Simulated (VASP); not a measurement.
# AlN (F-43m) in VASP: notebook

The runs below take AlN through single point, relaxation of cell and atoms, with PBEsol.

All numbers are computed with VASP 6.6.1; they aren't measurements. Logs are shortened: lines on timing, memory, paths and dates and some standing lists are left out, and cuts for length are marked.

## 1. The cell of the first run

It takes space group F-43m (No. 216, cubic). Conventional cell: a = 4.363 Å, b = 4.363 Å, c = 4.363 Å, α = 90.00°, β = 90.00°, γ = 90.00°. Within 2.5 Å of Al (site symmetry -43m) lie 4 N at 1.89 Å. N (site symmetry -43m) has 4 Al at 1.89 Å within 2.5 Å.

## 2. Single point, PBEsol

Contents of INCAR:

```
ALGO     = Normal         # electronic algorithm
EDIFF    = 1E-6           # SCF threshold, eV
ENCUT    = 600            # plane-wave cutoff, eV
GGA      = PS             # functional
GGA_COMPAT= F            
ISIF     = 2              # what is computed and relaxed
ISMEAR   = 0              # smearing method
LASPH    = T              # aspherical terms in the spheres
LCHARG   = F              # write CHGCAR
LREAL    = F              # projectors in reciprocal space
LWAVE    = F              # write WAVECAR
NBANDS   = 11             # bands
NELM     = 120            # most SCF steps
PREC     = Accurate       # precision mode
SIGMA    = 0.01           # smearing width, eV
```

Contents of KPOINTS:

```
k-points
0
Gamma
  10 10 10
```

Contents of POSCAR:

```
AlN
1.0
    0.0000000000      2.1817086678      2.1817086678
    2.1817086678      0.0000000000      2.1817086678
    2.1817086678      2.1817086678      0.0000000000
Al N
1 1
Direct
    0.0000000000      0.0000000000      0.0000000000
    0.7500000000      0.7500000000      0.7500000000
```

Potentials or basis: VASP PAW PBE potentials, release 64 (Al, N).

Started as:

```
> cat potpaw_PBE.64/Al/POTCAR potpaw_PBE.64/N/POTCAR > POTCAR
> mpirun -np 1 vasp_std > vasp.out
```

OUTCAR:

```text
EDIFF = 1E-6
   ENCUT = 600
   GGA = PS
   ISIF = 2
   ISMEAR = 0
   LASPH = T
   LREAL = F
   NELM = 120
   PREC = Accurate

 ion  position               nearest neighbor table
   1  0.000  0.000  0.000-   2 1.89   2 1.89   2 1.89   2 1.89
   2  0.750  0.750  0.750-   1 1.89   1 1.89   1 1.89   1 1.89

  LATTYP: Found a face centered cubic cell.
 ALAT       =     4.3634173356

  Lattice vectors:

 A1 = (   0.0000000000,   2.1817086678,   2.1817086678)
 A2 = (   2.1817086678,   0.0000000000,   2.1817086678)
 A3 = (   2.1817086678,   2.1817086678,   0.0000000000)

Analysis of symmetry for initial positions (statically):
=====================================================================
 Subroutine PRICEL returns:
 Original cell was already a primitive cell.

 Routine SETGRP: Setting up the symmetry group for a
 face centered cubic supercell.

 Subroutine GETGRP returns: Found 24 space group operations
 (whereof 24 operations were pure point group operations)
 out of a pool of 48 trial point group operations.

The static configuration has the point symmetry T_d .

Analysis of symmetry for dynamics (positions and initial velocities):
=====================================================================
 Subroutine PRICEL returns:
 Original cell was already a primitive cell.

 Routine SETGRP: Setting up the symmetry group for a
 face centered cubic supercell.

 Subroutine GETGRP returns: Found 24 space group operations
 (whereof 24 operations were pure point group operations)
 out of a pool of 48 trial point group operations.

The dynamic configuration has the point symmetry T_d .

 Subroutine INISYM returns: Found 24 space group operations
 (whereof 24 operations are pure point group operations),
 and found     1 'primitive' translations

----------------------------------------------------------------------------------------

                                     Primitive cell

  volume of cell :      20.7692

  direct lattice vectors                    reciprocal lattice vectors
     0.000000000  2.181708668  2.181708668    -0.229178170  0.229178170  0.229178170
     2.181708668  0.000000000  2.181708668     0.229178170 -0.229178170  0.229178170
     2.181708668  2.181708668  0.000000000     0.229178170  0.229178170 -0.229178170

  length of vectors
     3.085401987  3.085401987  3.085401987     0.396948234  0.396948234  0.396948234

  position of ions in fractional coordinates (direct lattice)
     0.000000000  0.000000000  0.000000000
     0.750000000  0.750000000  0.750000000

  ion indices of the primitive-cell ions
   primitive index   ion index
                 1           1
                 2           2

----------------------------------------------------------------------------------------

 KPOINTS: k-points

Automatic generation of k-mesh.
 Grid dimensions read from file:
 generate k-points for:   10   10   10

 Generating k-lattice:

  Cartesian coordinates                     Fractional coordinates (reciprocal lattice)
    -0.022917817  0.022917817  0.022917817     0.100000000  0.000000000  0.000000000
     0.022917817 -0.022917817  0.022917817     0.000000000  0.100000000  0.000000000
     0.022917817  0.022917817 -0.022917817     0.000000000  0.000000000  0.100000000

  Length of vectors
     0.039694823  0.039694823  0.039694823

  Shift w.r.t. Gamma in fractional coordinates (k-lattice)
     0.000000000  0.000000000  0.000000000

 Subroutine IBZKPT returns following result:
 ===========================================

 Found     47 irreducible k-points:

 Following reciprocal coordinates:
            Coordinates               Weight
  0.000000  0.000000  0.000000      1.000000
  0.100000  0.000000  0.000000      8.000000
  0.200000  0.000000  0.000000      8.000000
  0.300000  0.000000  0.000000      8.000000
  0.400000  0.000000  0.000000      8.000000
  0.500000  0.000000  0.000000      4.000000
[... 16 lines left out ...]
  0.300000  0.300000  0.000000      6.000000
  0.400000  0.300000  0.000000     24.000000
 [... further k-points ...]
   k-points           NKPTS =     47   k-points in BZ     NKDIM =     47   number of bands    NBANDS=     11
   number of dos      NEDOS =    301   number of ions     NIONS =      2
   total plane-waves  NPLWV =  21952
   dimension x,y,z NGX =    28 NGY =   28 NGZ =   28
   dimension x,y,z NGXF=    56 NGYF=   56 NGZF=   56
   ions per type =               1   1
   NGX,Y,Z   is equivalent  to a cutoff of  15.09, 15.09, 15.09 a.u.
   NGXF,Y,Z  is equivalent  to a cutoff of  30.17, 30.17, 30.17 a.u.
 SYSTEM =  unknown system
   PREC   = accura    normal or accurate (medium, high low for compatibility)
   ISTART =      0    job   : 0-new  1-cont  2-samecut
   ICHARG =      2    charge: 1-file 2-atom 10-const
   ISPIN  =      1    spin polarized calculation?
   LNONCOLLINEAR =      F non collinear calculations
   LSORBIT =      F    spin-orbit coupling
   LASPH  =      T    aspherical Exc in radial PAW
   ENCUT  =  600.0 eV  44.10 Ry    6.64 a.u.   6.16  6.16  6.16*2*pi/ulx,y,z
   NELM   =    120;   NELMIN=  2; NELMDL= -5     # of ELM steps
   EDIFF  = 0.1E-05   stopping-criterion for ELM
   LREAL  =      F    real-space projection
   EDIFFG = 0.1E-04   stopping-criterion for IOM
   NSW    =      0    number of steps for IOM
   IBRION =     -1    ionic relax: 0-MD 1-quasi-New 2-CG
   NFREE  =      0    steps in history (QN), initial steepest desc. (CG)
   ISIF   =      2    stress and relaxation
   ISYM   =      2    0-nonsym 1-usesym 2-fastsym
   POTIM  = 0.5000    time-step for ionic-motion
   TEBEG  =    0.0;   TEEND  =   0.0 temperature during run
   PSTRESS=    0.0 pullay stress
   NELECT =       8.0000    total number of electrons
   NUPDOWN=      -1.0000    fix difference up-down
   EMIN   =  10.00;   EMAX   =-10.00  energy-range for DOS
   EFERMI =   0.00;   METHOD = LEGACY
   ISMEAR =     0;   SIGMA  =   0.01  broadening in eV -4-tet -1-fermi 0-gaus
   EFERMI_NEDOS =   21; number of points for ismear=-14 and -15
   IALGO  =     38    algorithm
   IMIX   =      4    mixing-type and parameters
     AMIX     =   0.40;   BMIX     =  1.00
     AMIX_MAG =   1.60;   BMIX_MAG =  1.00
  volume/ion in A,a.u.               =      10.38        70.08
  Fermi-wavevector in a.u.,A,eV,Ry     =   1.191145  2.250938 19.304315  1.418827
  Thomas-Fermi vector in A             =   2.327214
   LORBIT       =      0    0 simple, 1 ext, 2 COOP (PROOUT), +10 PAW based schemes
   GGA     = PS    functional components
   LHFCALC =     F    Hartree Fock is set to
   AEXX    =    0.0000 exact exchange contribution
   IVDW    =     0    specifies the selected vdW correction
   LEPSILON=     F    determine dielectric tensor
   LRPA    =     F    only Hartree local field effects (RPA)
 non-spin polarized calculation
 Gauss-broadening in eV      SIGMA  =   0.01
  energy-cutoff  :      600.00
  volume of cell :       20.77
 maximum number of plane-waves:       701
 NGX is ok and might be reduce to    28

 number of electron       7.9999999 magnetization

 Free energy of the ion-electron system (eV)
  ---------------------------------------------------
  ext. energy  EPLUGINS =         0.00000000
  ---------------------------------------------------
  free energy    TOTEN  =       -15.61163598 eV

  energy without entropy =      -15.61163598  energy(sigma->0) =      -15.61163598

 E-fermi :   5.9492     XC(G=0): -11.1431

 val. band max:        5.9076690564   @ k =   0.0000   0.0000   0.0000
 cond. band min:       9.0962087365   @ k =   0.5000   0.5000   0.0000
 fundamental gap:      3.1885396802
 Fermi energy:         5.9491988163

 k-point     1 :       0.0000    0.0000    0.0000
  band No.  band energies     occupation
      1      -9.0696      2.00000
      2       5.9077      2.00000
      3       5.9077      2.00000
      4       5.9077      2.00000
      5      10.0683      0.00000
      6      18.4074      0.00000
      7      18.4074      0.00000
      8      18.4074      0.00000
      9      23.5200      0.00000
     10      23.5200      0.00000
     11      24.8785      0.00000

 k-point     2 :       0.1000    0.0000    0.0000
  band No.  band energies     occupation
      1      -8.9209      2.00000
      2       5.0873      2.00000
      3       5.8557      2.00000
      4       5.8557      2.00000
      5      10.7315      0.00000
      6      18.0163      0.00000
      7      18.5420      0.00000
      8      18.5420      0.00000
      9      22.2418      0.00000
     10      22.2418      0.00000
     11      24.0682      0.00000

 k-point     3 :       0.2000    0.0000    0.0000
  band No.  band energies     occupation
      1      -8.4974      2.00000
      2       3.4676      2.00000
      3       5.7262      2.00000
      4       5.7262      2.00000
      5      11.8515      0.00000
      6      17.2118      0.00000
      7      18.4638      0.00000
      8      18.4638      0.00000
      9      21.7123      0.00000
     10      21.7123      0.00000
     11      23.2001      0.00000

 k-point     4 :       0.3000    0.0000    0.0000
  band No.  band energies     occupation
      1      -7.8803      2.00000
      2       1.8039      2.00000
      3       5.5778      2.00000
      4       5.5778      2.00000
      5      12.6819      0.00000
      6      16.4487      0.00000
      7      17.7882      0.00000
      8      17.7882      0.00000
      9      22.7832      0.00000
     10      22.7832      0.00000
     11      23.0234      0.00000
[... 239 lines left out ...]
 k-point    22 :      -0.2000    0.2000    0.0000
  band No.  band energies     occupation
      1      -7.6776      2.00000
      2       2.1124      2.00000
      3       4.1941      2.00000
      4       5.6532      2.00000
      5      13.4163      0.00000
      6      15.7816      0.00000
      7      17.2406      0.00000
      8      18.3268      0.00000
      9      20.7955      0.00000
     10      24.2624      0.00000
     11      27.1650      0.00000

 k-point    23 :       0.3000    0.3000    0.0000
  band No.  band energies     occupation
      1      -7.4975      2.00000
      2       2.3634      2.00000
      3       4.6542      2.00000
      4       4.6542      2.00000
      5      11.1389      0.00000
      6      15.5051      0.00000
      7      17.7388      0.00000
      8      20.3477      0.00000
      9      20.3477      0.00000
     10      26.2179      0.00000
     11      29.6233      0.00000

 k-point    24 :       0.4000    0.3000    0.0000
  band No.  band energies     occupation
      1      -7.0233      2.00000
      2       1.7200      2.00000
      3       4.1844      2.00000
      4       4.4894      2.00000
      5      10.7139      0.00000
      6      15.3360      0.00000
      7      18.1196      0.00000
      8      20.4294      0.00000
      9      20.9398      0.00000
     10      27.1411      0.00000
     11      29.4230      0.00000

 [... further k-points ...]

------------------------ aborting loop because EDIFF is reached ----------------------------------------

  FORCE on cell =-STRESS in cart. coord.  units (eV):
  Direction    XX          YY          ZZ          XY          YZ          ZX
  --------------------------------------------------------------------------------------
  -------------------------------------------------------------------------------------
  Total        0.2400066      0.2400066      0.2400066     -0.0000000      0.0000000     -0.0000000
  in kB       18.5145642     18.5145642     18.5145642     -0.0000000      0.0000000     -0.0000000
  external PRESSURE =      18.5145642 kB  Pullay stress =       0.0000000 kB

 VOLUME and BASIS-vectors are now :
 -----------------------------------------------------------------------------
  energy-cutoff  :      600.00
  volume of cell :       20.77
      direct lattice vectors                 reciprocal lattice vectors
     0.000000000  2.181708668  2.181708668    -0.229178170  0.229178170  0.229178170
     2.181708668  0.000000000  2.181708668     0.229178170 -0.229178170  0.229178170
     2.181708668  2.181708668  0.000000000     0.229178170  0.229178170 -0.229178170

 POSITION                                       TOTAL-FORCE (eV/Angst)
 -----------------------------------------------------------------------------------
      0.00000      0.00000      0.00000        -0.000000     -0.000000     -0.000000
      3.27256      3.27256      3.27256         0.000000      0.000000      0.000000
 -----------------------------------------------------------------------------------
    total drift:                               -0.000000     -0.000000     -0.000000

  FREE ENERGIE OF THE ION-ELECTRON SYSTEM (eV)
  ---------------------------------------------------
  free  energy   TOTEN  =       -15.6116359791 eV

  energy  without entropy=      -15.6116359791  energy(sigma->0) =      -15.61163598
```

Run time: 16 s. Hardware: 1 thread of Intel Xeon 8259CL, shared host; peak memory 0.15 GiB.

Results:

- Free energy: -15.6116 eV
- Pressure: 1.9 GPa
- Band gap on the k mesh: 3.19 eV (least direct gap 4.16 eV)

Caveat: the PAW data sets were made with another functional, which shifts forces and pressure a little.

## 3. Relaxation of cell and atoms, PBEsol, target pressure 2 GPa, at which the enthalpy is minimised

This run uses another cell than the first one, of 10.49 Å³/atom.

Contents of INCAR:

```
PREC     = Accurate       # precision mode
ENCUT    = 600            # plane-wave cutoff, eV
EDIFF    = 1E-7           # SCF threshold, eV
ISMEAR   = 0              # smearing method
SIGMA    = 0.01           # smearing width, eV
LREAL    = F              # projectors in reciprocal space
LASPH    = T              # aspherical terms in the spheres
NELM     = 120            # most SCF steps
ALGO     = Normal         # electronic algorithm
ISIF     = 3              # what is computed and relaxed
LWAVE    = F              # write WAVECAR
LCHARG   = F              # write CHGCAR
GGA      = PS             # functional
IBRION   = 2              # ionic algorithm
NSW      = 80             # ionic steps
EDIFFG   = -0.001         # ionic threshold
PSTRESS  = 20.0         
GGA_COMPAT= F            
NELMIN   = 4
```

Contents of KPOINTS:

```
Automatic mesh
0
Gamma
  10 10 10
```

Contents of POSCAR:

```
AlN
1.0
    0.0000000000      2.1888400046      2.1888400046
    2.1888400046      0.0000000000      2.1888400046
    2.1888400046      2.1888400046      0.0000000000
Al N
1 1
Direct
    0.0000000000      0.0000000000      0.0000000000
    0.7500000000      0.7500000000      0.7500000000
```

Potentials or basis: VASP PAW PBE potentials, release 64 (Al, N).

Started as:

```
> cat potpaw_PBE.64/Al/POTCAR potpaw_PBE.64/N/POTCAR > POTCAR
> mpirun -np 1 vasp_std > vasp.out
```

Wall time 25 s (1 thread of Intel Xeon 8259CL, shared host); peak memory 0.16 GiB.

Results (log left out):

- Free energy: -15.6118 eV
- Relaxed volume: 10.38 Å³/atom
- Relaxed cell: a = 3.085 Å, b = 3.085 Å, c = 3.085 Å, α = 60.00°, β = 60.00°, γ = 60.00°
- Space group after relaxing (to 0.1 Å): F-43m (No. 216)
- Energy change on relaxing (the run minimises the enthalpy): +0.6 meV/atom
- Ionic steps: 3
- Pressure after relaxing: 2.0 GPa
- Band gap on the k mesh: 3.19 eV (least direct gap 4.17 eV)

The path:
| step | energy change (eV) | largest force (eV/Å) | pressure (GPa) | volume (Å³) |
| --- | --- | --- | --- | --- |
| 1 | 0.0000 | 0.0000 | -0.15 | 20.97 |
| 2 | 0.0052 | 0.0000 | 4.13 | 20.55 |
| 3 | 0.0012 | 0.0000 | 2.00 | 20.75 |

Final structure:
```
Al N
1.0
     0.00000    2.18120    2.18120
     2.18120    0.00000    2.18120
     2.18120    2.18120    0.00000
Al N
1 1
Direct
  0.00000 0.00000 0.00000
  0.75000 0.75000 0.75000
```

Levels at points of the mesh, in eV from the valence-band top:
```csv
k point,band 1,band 2,band 3,band 4,band 5,band 6,band 7,band 8
"(0.00, 0.00, 0.00)",-14.98,0.00,0.00,0.00,4.17,12.51,12.51,12.51
"(0.50, 0.00, 0.00)",-12.89,-5.93,-0.48,-0.48,7.32,9.79,11.06,11.06
"(0.50, 0.50, 0.00)",-12.24,-4.96,-1.79,-1.79,3.19,8.51,13.93,15.67
```

Caveat: the cell is relaxed towards a set pressure, so the run minimises the enthalpy, not the energy; the PAW data sets were made with another functional, which shifts forces and pressure a little. A k mesh can miss the band edges.
